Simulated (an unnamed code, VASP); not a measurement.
**Two plane-wave programs on Bi2Se3**

```
Bi Se
1.0
     4.08868    0.00000    0.00000
     0.00000    4.08868    0.00000
     0.00000    0.00000    8.37766
Bi Se
2 3
Direct
  0.00000 0.00000 0.00000
  0.50000 0.50000 0.50000
  0.00000 0.00000 0.50000
  0.00000 0.00000 0.76236
  0.00000 0.00000 0.23764
```

Alike in both runs: task relaxation of cell and atoms; functional PBE; k mesh 4 × 4 × 2; occupations gaussian, width 0.1 eV; no spin polarisation.

```csv
,VASP,unnamed code
version,VASP 6.6.1,unnamed code
potentials or method,"VASP PAW PBE potentials, release 64 (Bi_d, Se), cutoff 600 eV","scalar-relativistic, plane waves, PAW"
valence electrons in the cell,48,78
```

```csv
,VASP,unnamed code,unnamed code less VASP
"gap on the k mesh at the Fermi level, each at its own relaxed structure (eV)",none,none,-
relaxed volume (Å³/atom),37.74,37.90,+0.166
relaxed cell length with the largest relative difference (Å),4.134,4.147,+0.0133
```

A gap of «none» marks a metal or a gap that the smearing closes. VASP's potentials hold 48 valence electrons a cell and the unnamed code's 78, so a difference there can come from the potentials and not from the codes.

The k mesh is coarse, so the values compare programs but aren't converged. Spin-orbit coupling is off throughout. Noted on VASP's run: the volume moved by over 15 %.

Cost of the runs:

|  | VASP | unnamed code |
| --- | --- | --- |
| wall time | not given | 112 s |
| run on | 1 core | 1 thread |
| processor | Intel Xeon 6975P-C (Granite Rapids) | Intel Xeon Platinum 8488C (Sapphire Rapids) |
| launch command | `mpirun -np 1 vasp_std > vasp.out` | `dft run input.yaml --threads 1 --pin off --max-ram 2560MiB --backend cpu --events-out ev --progress --plain --runs-dir out` |

Each time is that of a single run on a shared host, so it is rough. The unnamed code's time covers its whole relaxation, of 16 steps. The unnamed code was a development build.
